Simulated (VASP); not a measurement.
Runs of VASP 6.6.1 on Hf. The structure is that of space group P6_3/mmc (No. 194), or close to it. The cells are those of the table. 

```csv
task,cell,k mesh,cutoff (eV),gap on the mesh (eV),pressure (GPa)
electric field gradients,"a = 3.197, b = 3.197, c = 5.058 Å, angles 90.0, 90.0, 120.0°, 2 atoms",12 × 12 × 7,400,none,-4.2
single point,"a = 3.160, b = 3.160, c = 5.000 Å, angles 90.0, 90.0, 120.0°, 2 atoms",12 × 12 × 7,500,none,-0.4
relaxation of cell and atoms,"relaxed from a = 3.197, b = 3.197, c = 5.058 Å, angles 90.0, 90.0, 120.0°, 2 atoms",12 × 12 × 7,500,none,0.0
electric field gradients,"a = 3.197, b = 3.197, c = 5.058 Å, angles 90.0, 90.0, 120.0°, 2 atoms",6 × 6 × 3,400,none,(a)
single point,"a = 3.197, b = 3.197, c = 5.058 Å, angles 90.0, 90.0, 120.0°, 2 atoms",12 × 12 × 7,500,none,-4.1
```

Alike in all rows: level PBEsol; potentials or basis VASP PAW PBE potentials, release 64 (Hf_pv); no spin polarisation; smearing fermi-dirac 0.05 eV.

Question: Fill in the values left out.

Answer: (a) -3.6.

Caveats: some runs use coarse meshes; the PAW data sets were made with another functional, which shifts forces and pressure a little; spin-orbit coupling is left out, which moves the levels of the heavy elements; the cell stands under tension (at least some runs).

A k mesh can miss the band edges, and the runs leave out spin-orbit coupling on Hf.

A gap of «none» marks levels without a gap at the run's occupations.

Run times: 5 timed runs behind this (inputs of 2 atoms) took 18 s to 1.7 min of wall time each (median 29 s), on one MPI rank of Intel Xeon (Emerald Rapids) or Intel Xeon 8481C. Among them: PBEsol single point (2 runs), 27 to 29 s each; PBEsol cell relaxation, 1.7 min. Launch command: `mpirun -np 1 vasp_std > vasp.out`. This isn't a like-for-like benchmark. The hosts were shared, so the times are rough.
